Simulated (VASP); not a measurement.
# MgS (Imm2) in VASP: single point with LDA

Aim: the single point of MgS with LDA.

Everything below comes from runs of VASP 6.6.1. Logs are shortened: lines on timing, memory, paths and dates and some standing lists are left out, and cuts for length are marked.

## Step 1: The cell of the first run

The typed cell holds 4 atoms: a = 3.959 Å, b = 5.599 Å, c = 3.951 Å, α = 90.00°, β = 90.00°, γ = 90.00°.

## Step 2: Single point, LDA

INCAR reads:

```
PREC = Accurate ; ENCUT = 600
EDIFF = 1E-6 ; ISMEAR = 0
SIGMA = 0.1 ; LREAL = False
LASPH = True ; NELM = 120
ALGO = Normal ; ISIF = 2
LWAVE = False ; LCHARG = False
NBANDS = 16 ; GGA_COMPAT = False
```

KPOINTS reads:

```
Automatic mesh
0
Gamma
  4 4 4
```

POSCAR reads:

```
MgS
1.0
    3.9588256431      0.0000000000      0.0000000000
    0.0000000000      5.5986249155      0.0000000000
    0.0000000000      0.0000000000      3.9514297666
Mg S
2 2
Direct
    0.0000000000      0.0000000000      0.0000000000
    0.5000000000      0.5000000000      0.5000000000
    0.0000000000      0.2500000000      0.5000000000
    0.5000000000      0.7500000000      0.0000000000
```

Potentials or basis: VASP PAW LDA potentials, release 64 (Mg, S).

Started as:

```sh
> cat potpaw_LDA.64/Mg/POTCAR potpaw_LDA.64/S/POTCAR > POTCAR
> mpirun -np 1 vasp_std > vasp.out
```

OUTCAR:

```text
PREC = Accurate
   ENCUT = 600
   EDIFF = 1E-6
   ISMEAR = 0
   LREAL = False
   LASPH = True
   NELM = 120
   ISIF = 2

 ion  position               nearest neighbor table
   1  0.000  0.000  0.000-   3 2.42   3 2.42   4 2.42   4 2.42
   2  0.500  0.500  0.500-   4 2.42   4 2.42   3 2.42   3 2.42
   3  0.000  0.250  0.500-   1 2.42   1 2.42   2 2.42   2 2.42
   4  0.500  0.750  0.000-   2 2.42   2 2.42   1 2.42   1 2.42

  LATTYP: Found a simple orthorhombic cell.
 ALAT       =     3.9514297666
 B/A-ratio  =     1.0018716963
 C/A-ratio  =     1.4168605407

  Lattice vectors:

 A1 = (   0.0000000000,   0.0000000000,   3.9514297666)
 A2 = (   3.9588256431,   0.0000000000,   0.0000000000)
 A3 = (   0.0000000000,   5.5986249155,   0.0000000000)

Analysis of symmetry for initial positions (statically):
=====================================================================
 Subroutine PRICEL returns following result:

  LATTYP: Found a body centered orthorhombic cell.
 ALAT       =     3.9514297666
 B/A-ratio  =     1.0018716963
 C/A-ratio  =     1.4168605407

  Lattice vectors:

 A1 = (  -1.9794128215,  -2.7993124578,  -1.9757148833)
 A2 = (   1.9794128215,  -2.7993124578,   1.9757148833)
 A3 = (  -1.9794128215,   2.7993124578,   1.9757148833)

   2 primitive cells build up your supercell.

 Routine SETGRP: Setting up the symmetry group for a
 simple orthorhombic supercell.

 Subroutine GETGRP returns: Found  4 space group operations
 (whereof  4 operations were pure point group operations)
 out of a pool of  8 trial point group operations.

The static configuration has the point symmetry C_2v.

Analysis of symmetry for dynamics (positions and initial velocities):
=====================================================================
 Subroutine PRICEL returns following result:

  LATTYP: Found a body centered orthorhombic cell.
 ALAT       =     3.9514297666
 B/A-ratio  =     1.0018716963
 C/A-ratio  =     1.4168605407

  Lattice vectors:

 A1 = (  -1.9794128215,  -2.7993124578,  -1.9757148833)
 A2 = (   1.9794128215,  -2.7993124578,   1.9757148833)
 A3 = (  -1.9794128215,   2.7993124578,   1.9757148833)

   2 primitive cells build up your supercell.

 Routine SETGRP: Setting up the symmetry group for a
[... 104 lines left out ...]
   ENCUT  =  600.0 eV  44.10 Ry    6.64 a.u.   7.91 11.18  7.89*2*pi/ulx,y,z
   NELM   =    120;   NELMIN=  2; NELMDL= -5     # of ELM steps
   EDIFF  = 0.1E-05   stopping-criterion for ELM
   LREAL  =      F    real-space projection
   EDIFFG = 0.1E-04   stopping-criterion for IOM
   NSW    =      0    number of steps for IOM
   IBRION =     -1    ionic relax: 0-MD 1-quasi-New 2-CG
   NFREE  =      0    steps in history (QN), initial steepest desc. (CG)
   ISIF   =      2    stress and relaxation
   ISYM   =      2    0-nonsym 1-usesym 2-fastsym
   POTIM  = 0.5000    time-step for ionic-motion
   TEBEG  =    0.0;   TEEND  =   0.0 temperature during run
   PSTRESS=    0.0 pullay stress
   NELECT =      16.0000    total number of electrons
   NUPDOWN=      -1.0000    fix difference up-down
   EMIN   =  10.00;   EMAX   =-10.00  energy-range for DOS
   EFERMI =   0.00;   METHOD = LEGACY
   ISMEAR =     0;   SIGMA  =   0.10  broadening in eV -4-tet -1-fermi 0-gaus
   EFERMI_NEDOS =   21; number of points for ismear=-14 and -15
   IALGO  =     38    algorithm
   IMIX   =      4    mixing-type and parameters
     AMIX     =   0.40;   BMIX     =  1.00
     AMIX_MAG =   1.60;   BMIX_MAG =  1.00
  volume/ion in A,a.u.               =      21.89       147.75
  Fermi-wavevector in a.u.,A,eV,Ry     =   0.928925  1.755414 11.740499  0.862902
  Thomas-Fermi vector in A             =   2.055154
   LORBIT       =      0    0 simple, 1 ext, 2 COOP (PROOUT), +10 PAW based schemes
   GGA     = CA    functional components
   LHFCALC =     F    Hartree Fock is set to
   AEXX    =    0.0000 exact exchange contribution
   IVDW    =     0    specifies the selected vdW correction
   LEPSILON=     F    determine dielectric tensor
   LRPA    =     F    only Hartree local field effects (RPA)
 non-spin polarized calculation
 Gauss-broadening in eV      SIGMA  =   0.10
  energy-cutoff  :      600.00
  volume of cell :       87.58
 maximum number of plane-waves:      2950
 NGX is ok and might be reduce to    32

 number of electron      16.0000004 magnetization

 Free energy of the ion-electron system (eV)
  ---------------------------------------------------
  ext. energy  EPLUGINS =         0.00000000
  ---------------------------------------------------
  free energy    TOTEN  =       -18.77567145 eV

  energy without entropy =      -18.77567145  energy(sigma->0) =      -18.77567145

 E-fermi :   1.5960     XC(G=0):  -8.8962

 val. band max:        1.1313296166   @ k =   0.0000   0.0000   0.0000
 cond. band min:       4.4975007565   @ k =   0.0000   0.0000   0.0000
 fundamental gap:      3.3661711399
 Fermi energy:         1.5959959109

 k-point     1 :       0.0000    0.0000    0.0000
  band No.  band energies     occupation
      1     -10.2319      2.00000
      2      -9.2296      2.00000
      3      -1.8650      2.00000
      4       0.0222      2.00000
      5       0.0353      2.00000
      6       1.1248      2.00000
[... 433 lines left out ...]
      3      -1.6698      2.00000
      4      -1.6698      2.00000
      5      -0.3326      2.00000
      6      -0.3326      2.00000
[... 8 lines left out ...]
     15      11.2690      0.00000
     16      11.2690      0.00000

 [... further k-points ...]

------------------------ aborting loop because EDIFF is reached ----------------------------------------

  FORCE on cell =-STRESS in cart. coord.  units (eV):
  Direction    XX          YY          ZZ          XY          YZ          ZX
  --------------------------------------------------------------------------------------
  -------------------------------------------------------------------------------------
  Total       -0.2065500     -0.2503274     -0.0907639      0.0000000      0.0000000      0.0000000
  in kB       -3.7786250     -4.5794880     -1.6604351      0.0000000      0.0000000      0.0000000
  external PRESSURE =      -3.3395160 kB  Pullay stress =       0.0000000 kB

 VOLUME and BASIS-vectors are now :
 -----------------------------------------------------------------------------
  energy-cutoff  :      600.00
  volume of cell :       87.58
      direct lattice vectors                 reciprocal lattice vectors
     3.958825643  0.000000000  0.000000000     0.252600162  0.000000000  0.000000000
     0.000000000  5.598624916  0.000000000     0.000000000  0.178615288  0.000000000
     0.000000000  0.000000000  3.951429767     0.000000000  0.000000000  0.253072953

 POSITION                                       TOTAL-FORCE (eV/Angst)
 -----------------------------------------------------------------------------------
      0.00000      0.00000      0.00000         0.000000     -0.012509     -0.000000
      1.97941      2.79931      1.97571         0.000000     -0.012509     -0.000000
      0.00000      1.39966      1.97571         0.000000      0.012509     -0.000000
      1.97941      4.19897      0.00000        -0.000000      0.012509      0.000000
 -----------------------------------------------------------------------------------
    total drift:                                0.000000     -0.000033     -0.000000

  FREE ENERGIE OF THE ION-ELECTRON SYSTEM (eV)
  ---------------------------------------------------
  free  energy   TOTEN  =       -18.7756714511 eV

  energy  without entropy=      -18.7756714511  energy(sigma->0) =      -18.77567145
```

OSZICAR:

```text
N       E                     dE             d eps       ncg     rms          rms(c)
DAV:   1     0.640919985665E+02    0.64092E+02   -0.66323E+03   864   0.905E+02
DAV:   2    -0.135810171339E+02   -0.77673E+02   -0.70200E+02  1208   0.142E+02
DAV:   3    -0.198236386423E+02   -0.62426E+01   -0.62161E+01  1200   0.441E+01
DAV:   4    -0.198975315860E+02   -0.73893E-01   -0.73884E-01  1000   0.576E+00
DAV:   5    -0.198988555136E+02   -0.13239E-02   -0.13239E-02  1168   0.791E-01    0.584E+00
DAV:   6    -0.188903424091E+02    0.10085E+01   -0.14947E+00   904   0.562E+00    0.436E+00
DAV:   7    -0.187852727683E+02    0.10507E+00   -0.32591E-01   992   0.266E+00    0.311E+00
DAV:   8    -0.187790357189E+02    0.62370E-02   -0.35057E-02   920   0.104E+00    0.188E+00
DAV:   9    -0.187756192624E+02    0.34165E-02   -0.61320E-03  1008   0.432E-01    0.377E-01
DAV:  10    -0.187756653096E+02   -0.46047E-04   -0.29958E-04  1088   0.843E-02    0.135E-01
DAV:  11    -0.187756723370E+02   -0.70274E-05   -0.51415E-05  1072   0.360E-02    0.568E-02
DAV:  12    -0.187756714511E+02    0.88589E-06   -0.39098E-06   992   0.101E-02
   1 F= -.18775671E+02 E0= -.18775671E+02  d E =-.783224E-12
```

stdout:

```text
POSCAR found type information on POSCAR MgS
 POSCAR found :  2 types and       4 ions
 scaLAPACK will be used
 LDA part: xc-table for (Slater(with rela. corr.)+CA(PZ))
 , standard interpolation
 POSCAR, INCAR and KPOINTS ok, starting setup
 FFT: planning ... GRIDC
 FFT: planning ... GRID_SOFT
 FFT: planning ... GRID
 WAVECAR not read
 entering main loop
```

Wall time 24 s (1 thread of Intel Xeon 8481C, shared host); peak memory 0.2 GiB.

Results:

* Free energy: -18.7757 eV
* Pressure: -0.3 GPa
* Largest force: 0.013 eV/Å
* Band gap on the k mesh: 3.37 eV

Forces in eV/Å, atoms in the order of the input:
```
Mg   0.000 -0.013  0.000
Mg   0.000 -0.013  0.000
S    0.000  0.013  0.000
S    0.000  0.013  0.000
```

Levels at points of the mesh, in eV from the valence-band top:
| k point | band 6 | band 7 | band 8 | band 9 | band 10 | band 11 |
| --- | --- | --- | --- | --- | --- | --- |
| (0.00, 0.00, 0.00) | -0.01 | -0.01 | 0.00 | 3.37 | 3.62 | 5.47 |
| (0.50, 0.00, 0.00) | -1.51 | -0.37 | -0.37 | 6.24 | 6.24 | 6.77 |
| (0.00, 0.50, 0.00) | -0.62 | -0.61 | -0.61 | 5.03 | 5.03 | 6.40 |
| (0.50, 0.50, 0.00) | -0.35 | -0.34 | -0.34 | 4.99 | 4.99 | 7.50 |
| (0.00, 0.00, 0.50) | -1.51 | -0.37 | -0.37 | 6.24 | 6.24 | 6.77 |
| (0.50, 0.00, 0.50) | -1.11 | -1.11 | -1.11 | 3.62 | 3.62 | 5.47 |
| (0.00, 0.50, 0.50) | -0.35 | -0.35 | -0.35 | 4.99 | 4.99 | 7.50 |
| (0.50, 0.50, 0.50) | -1.98 | -1.44 | -1.44 | 5.36 | 5.36 | 7.96 |

A k mesh can miss the band edges.
